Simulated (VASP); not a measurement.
# Li (Im-3m) in VASP: further runs

Aim: see how the results for Li move with the level of theory and the settings. Levels: PBEsol, PBE, RPBE. Tasks: vibrations by perturbation theory, elastic constants, density of states.

All numbers are computed with VASP 6.6.1; they aren't measurements. Logs are shortened: lines on timing, memory, paths and dates and some standing lists are left out, and cuts for length are marked.

## Step 1: The cell of the first run

Symmetry: Im-3m, No. 229, cubic system. The conventional cell has a = 3.509 Å, b = 3.509 Å, c = 3.509 Å, α = 90.00°, β = 90.00°, γ = 90.00°. Within 4.0 Å of Li (site symmetry m-3m) lie 14 Li at 3.04 to 3.51 Å.

## Step 2: Vibrations by perturbation theory, PBEsol

File INCAR:

```
SYSTEM = Li
ALGO = Normal
EDIFF = 1E-8
ENCUT = 520
GGA = PS
IBRION = 8
ISIF = 2
ISMEAR = -1
LASPH = .True.
LCHARG = .False.
LREAL = .False.
LWAVE = .False.
NELM = 60
NSW = 1
PREC = Accurate
SIGMA = 0.05
```

File KPOINTS:

```
k-points
0
Gamma
  10 10 10
  0 0 0
```

File POSCAR:

```
Li
1.0
   -1.7546500000      1.7546500000      1.7546500000
    1.7546500000     -1.7546500000      1.7546500000
    1.7546500000      1.7546500000     -1.7546500000
Li
1
Direct
    0.0000000000      0.0000000000      0.0000000000
```

Potentials or basis: VASP PAW PBE potentials, release 64 (Li_sv).

The run is started by

```
$ cat potpaw_PBE.64/Li_sv/POTCAR > POTCAR
$ mpirun -np 1 vasp_std > vasp.out
```

OUTCAR:

```text
SYSTEM = Li
   EDIFF = 1E-8
   ENCUT = 520
   GGA = PS
   IBRION = 8
   ISIF = 2
   ISMEAR = -1
   LASPH = .True.
   LREAL = .False.
   NELM = 60
   NSW = 1
   PREC = Accurate

 ion  position               nearest neighbor table
   1  0.000  0.000  0.000-

  LATTYP: Found a body centered cubic cell.
 ALAT       =     3.5093000000

  Lattice vectors:

 A1 = (  -1.7546500000,   1.7546500000,   1.7546500000)
 A2 = (   1.7546500000,  -1.7546500000,   1.7546500000)
 A3 = (   1.7546500000,   1.7546500000,  -1.7546500000)

Analysis of symmetry for initial positions (statically):
=====================================================================
 Subroutine PRICEL returns:
 Original cell was already a primitive cell.

 Routine SETGRP: Setting up the symmetry group for a
 body centered cubic supercell.

 Subroutine GETGRP returns: Found 48 space group operations
 (whereof 48 operations were pure point group operations)
 out of a pool of 48 trial point group operations.

The static configuration has the point symmetry O_h .

Analysis of symmetry for dynamics (positions and initial velocities):
=====================================================================
 Subroutine PRICEL returns:
 Original cell was already a primitive cell.

 Routine SETGRP: Setting up the symmetry group for a
 body centered cubic supercell.

 Subroutine GETGRP returns: Found 48 space group operations
 (whereof 48 operations were pure point group operations)
 out of a pool of 48 trial point group operations.

The dynamic configuration has the point symmetry O_h .

 Subroutine INISYM returns: Found 48 space group operations
 (whereof 48 operations are pure point group operations),
 and found     1 'primitive' translations

----------------------------------------------------------------------------------------

                                     Primitive cell
[... 330 lines left out ...]
  band No.  band energies     occupation
      1     -45.5577      2.00000
      2      -1.1665      2.00000
      3       7.4305      0.00000
      4      10.2226      0.00000
      5      12.4720      0.00000

 [... further k-points ...]
[... 5 lines left out ...]
  --------------------------------------------------------------------------------------
  -------------------------------------------------------------------------------------
  Total       -0.1136819     -0.1136819     -0.1136819     -0.0000000     -0.0000000     -0.0000000
  in kB       -8.4288898     -8.4288898     -8.4288898     -0.0000000     -0.0000000     -0.0000000
  external PRESSURE =      -8.4288898 kB  Pullay stress =       0.0000000 kB

 VOLUME and BASIS-vectors are now :
 -----------------------------------------------------------------------------
  energy-cutoff  :      520.00
  volume of cell :       21.61
      direct lattice vectors                 reciprocal lattice vectors
    -1.754650000  1.754650000  1.754650000     0.000000000  0.284957114  0.284957114
     1.754650000 -1.754650000  1.754650000     0.284957114  0.000000000  0.284957114
     1.754650000  1.754650000 -1.754650000     0.284957114  0.284957114  0.000000000

 POSITION                                       TOTAL-FORCE (eV/Angst)
 -----------------------------------------------------------------------------------
      0.00000      0.00000      0.00000         0.000000      0.000000     -0.000000
 -----------------------------------------------------------------------------------
    total drift:                               -0.000000     -0.000000      0.000000

  FREE ENERGIE OF THE ION-ELECTRON SYSTEM (eV)
  ---------------------------------------------------
  free  energy   TOTEN  =        -1.9580442781 eV

  energy  without entropy=       -1.9516858742  energy(sigma->0) =       -1.95486508

[... ionic steps 2 to 3 ...]

--------------------------------------- Ionic step        4  -------------------------------------------

 Free energy of the ion-electron system (eV)
  ---------------------------------------------------
  ---------------------------------------------------
  free energy    TOTEN  =        -0.17676818 eV

  energy without entropy =       -0.17676818

------------------------ aborting loop because EDIFF is reached ----------------------------------------

 INTERNAL STRAIN TENSOR  FOR ION    1  DIRECTION 1   (eV/Angst):
 -----------------------------------------------------------------------------
     0.00523 -0.00000  0.00000
     0.00000  0.00568  0.00000
     0.00000  0.00000  0.00568

 INTERNAL STRAIN TENSOR FOR ION    1 for displacements in x,y,z  (eV/Angst):
          X           Y           Z          XY          YZ          ZX
  --------------------------------------------------------------------------------
  x     0.00000     0.00000     0.00000     0.00000     0.00000     0.00000
  y     0.00000     0.00000     0.00000     0.00000     0.00000     0.00000
  z     0.00000     0.00000     0.00000     0.00000     0.00000     0.00000

 SECOND DERIVATIVES (NOT SYMMETRIZED)
 ------------------------------------
               1X          1Y          1Z
  1X     0.062686    0.000000    0.000000
  1Y     0.000000    0.062686    0.000000
  1Z     0.000000    0.000000    0.062686

 Eigenvectors and eigenvalues of the dynamical matrix
 ----------------------------------------------------

   1 f/i=    1.478354 THz     9.288774 2PiTHz   49.312591 cm-1     6.113979 meV
             X         Y         Z           dx          dy          dz
      0.000000  0.000000  0.000000     1.000000    0.000000    0.000000

   2 f/i=    1.478354 THz     9.288774 2PiTHz   49.312591 cm-1     6.113979 meV
             X         Y         Z           dx          dy          dz
      0.000000  0.000000  0.000000     0.000000    1.000000    0.000000

   3 f/i=    1.478354 THz     9.288774 2PiTHz   49.312591 cm-1     6.113979 meV
             X         Y         Z           dx          dy          dz
      0.000000  0.000000  0.000000     0.000000    0.000000    1.000000

--------------------------------------------------------------------------------------------------------

 ELASTIC MODULI CONTR FROM IONIC RELAXATION (kBar)
 Direction    XX          YY          ZZ          XY          YZ          ZX
 --------------------------------------------------------------------------------
 XX           0.0000      0.0000      0.0000      0.0000      0.0000      0.0000
 YY           0.0000      0.0000      0.0000      0.0000      0.0000      0.0000
 ZZ           0.0000      0.0000      0.0000      0.0000      0.0000      0.0000
 XY           0.0000      0.0000      0.0000      0.0000      0.0000      0.0000
 YZ           0.0000      0.0000      0.0000      0.0000      0.0000      0.0000
 ZX           0.0000      0.0000      0.0000      0.0000      0.0000      0.0000
 --------------------------------------------------------------------------------
```

stdout:

```text
POSCAR found type information on POSCAR Li
 POSCAR found :  1 types and       1 ions
 scaLAPACK will be used
 -----------------------------------------------------------------------------
|                                                                             |
|                                                                             |
|     You enforced a specific xc type in the INCAR file but a different       |
|     I HOPE YOU KNOW WHAT YOU ARE DOING!                                     |
|                                                                             |
 -----------------------------------------------------------------------------

 LDA part: xc-table for (Slater+PW92), standard interpolation
 POSCAR, INCAR and KPOINTS ok, starting setup
 FFT: planning ... GRIDC
 FFT: planning ... GRID_SOFT
 FFT: planning ... GRID
 WAVECAR not read
 entering main loop
 Linear response reoptimize wavefunctions to high precision
 Linear response DOF=           1
 Linear response progress:
 first order change of Fermi-energy  -0.53581E-04
 force on displaced ion       1 direction 1 :   0.063   0.000   0.000
 Linear response finished
```

Run time: 33 s. Hardware: 1 thread of AMD EPYC 7R13, shared host; peak memory 0.12 GiB.

Caveat: the cutoff is under 1.25 times the usual one of these potentials, so pressure, stress and relaxed cells hold a basis-set (Pulay) error; some modes are imaginary; the PAW data sets were made with another functional, which shifts forces and pressure a little.

## Step 3: Elastic constants, PBE

File INCAR:

```
SYSTEM = Li
PREC = Accurate
ENCUT = 600
EDIFF = 1E-8
ISMEAR = -1
SIGMA = 0.05
LREAL = .False.
LASPH = .True.
NELM = 60
ALGO = Normal
ISIF = 3
LWAVE = .False.
LCHARG = .True.
GGA = PE
IBRION = 6
NFREE = 2
POTIM = 0.015
NSW = 1
```

File KPOINTS:

```
Automatic mesh
0
Gamma
  8 8 8
  0 0 0
```

POSCAR is that of step 2.

Potentials or basis: VASP PAW PBE potentials, release 64 (Li_sv).

The run is started by

```
$ cat potpaw_PBE.64/Li_sv/POTCAR > POTCAR
$ mpirun -np 1 vasp_std > vasp.out
```

Wall time 57 s (1 thread of AMD EPYC 9R45 (Zen 5), shared host); peak memory 0.12 GiB.

The run converged. Its results:

```yaml
Elastic_constants_C11_C12_C44: 5, 13, -8 GPa
Voigt_bulk_modulus: 10 GPa
```

Elastic tensor in Voigt notation (GPa, in the Cartesian axes of the cell as first typed):
```
 5 13 13  0  0  0
13  5 13  0  0  0
13 13  5  0  0  0
 0  0  0 -8  0  0
 0  0  0  0 -8  0
 0  0  0  0  0 -8
```

Clamped-ion elastic tensor (GPa):
```
 5 13 13  0  0  0
13  5 13  0  0  0
13 13  5  0  0  0
 0  0  0 -8  0  0
 0  0  0  0 -8  0
 0  0  0  0  0 -8
```

Note on the elastic constants: the cell is under a tension of 0.86 GPa (a pressure of −0.86 GPa), the mean of the first three numbers on the first "in kB" line of OUTCAR. That line isn't among those quoted here. With IBRION = 6, VASP's tables follow a convention in which the nine constants of the upper-left block (C11, C12, …, C33) lack the cell's pressure, while stability, moduli and sound speeds follow from the slopes of stress against strain, which include it. So 0.86 GPa was taken from those nine, and the others, such as C44, are unchanged. That makes C11 5 GPa in place of 6, and the Voigt bulk modulus 10 GPa in place of 11.

Caveat: the cutoff is under 1.25 times the usual one of these potentials, so pressure, stress and relaxed cells hold a basis-set (Pulay) error; the elastic tensor has a negative eigenvalue, so either the cell is unstable as it stands or the mesh is too thin.

(Continued in part 2 of 2.)
